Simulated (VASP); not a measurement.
Wanted: the native input for a VASP 6.6.1 run.

```
Task                   : electric field gradients
Functional             : PBE
Potentials or basis    : VASP PAW PBE potentials, release 64 (Mg, Si)
Cutoff                 : 520 eV
k mesh                 : 9 × 9 × 9
Occupations            : fermi-dirac, width 0.05 eV
Spin                   : no spin polarisation
Dipole correction      : no
Further INCAR settings : ALGO = Normal; EDIFF = 1e-08; NBANDS = 11
```

The structure of Mg2Si lies in POSCAR:

```
Mg2Si
1.0
   -0.0319500000      3.1790250000      3.1790250000
    3.1790250000     -0.0319500000      3.1790250000
    3.1790250000      3.1790250000     -0.0319500000
Mg Si
2 1
Direct
    0.2500000000      0.2500000000      0.2500000000
    0.7500000000      0.7500000000      0.7500000000
    0.0000000000      0.0000000000      0.0000000000
```

This cell differs from its parent crystal: equal xy, yz and zx shear strains of -1 %.

One way to write it, as run:

INCAR

```
SYSTEM = Mg2Si
PREC = Accurate
ENCUT = 520
EDIFF = 1E-8
ISMEAR = -1
SIGMA = 0.05
LREAL = .False.
LASPH = .True.
NELM = 120
ALGO = Normal
ISIF = 2
LWAVE = .False.
LCHARG = .False.
GGA = PE
LEFG = .True.
NBANDS = 11
GGA_COMPAT = .False.
```

KPOINTS

```
regular mesh
0
Gamma
  9 9 9
  0 0 0
```

Potentials or basis: VASP PAW PBE potentials, release 64 (Mg, Si).

Launch:

```console
$ cat potpaw_PBE.64/Mg/POTCAR potpaw_PBE.64/Si/POTCAR > POTCAR
$ mpirun -np 1 vasp_std > vasp.out
```

Results of the run:

```
Pressure                                : -0.7 GPa
Largest force                           : 0.027 eV/Å
Band gap on the k mesh                  : 0.25 eV (least direct gap 1.71 eV)
Largest electric field gradient by atom : Mg -1.1; Si -4.1 V/Å²
```

Caveat: the cell differs from its parent crystal (equal xy, yz and zx shear strains of -1 %); semilocal functionals underestimate gaps, and a narrow one can read as zero; without QUAD_EFG the Cq values of the log hold for a quadrupole moment of 1 mb, not for the nuclei.

Wall time 62 s on 1 thread of Intel(R) Xeon(R) Platinum 8375C CPU @ 2.90GHz (Ice Lake) (shared host), peak memory 0.23 GiB.
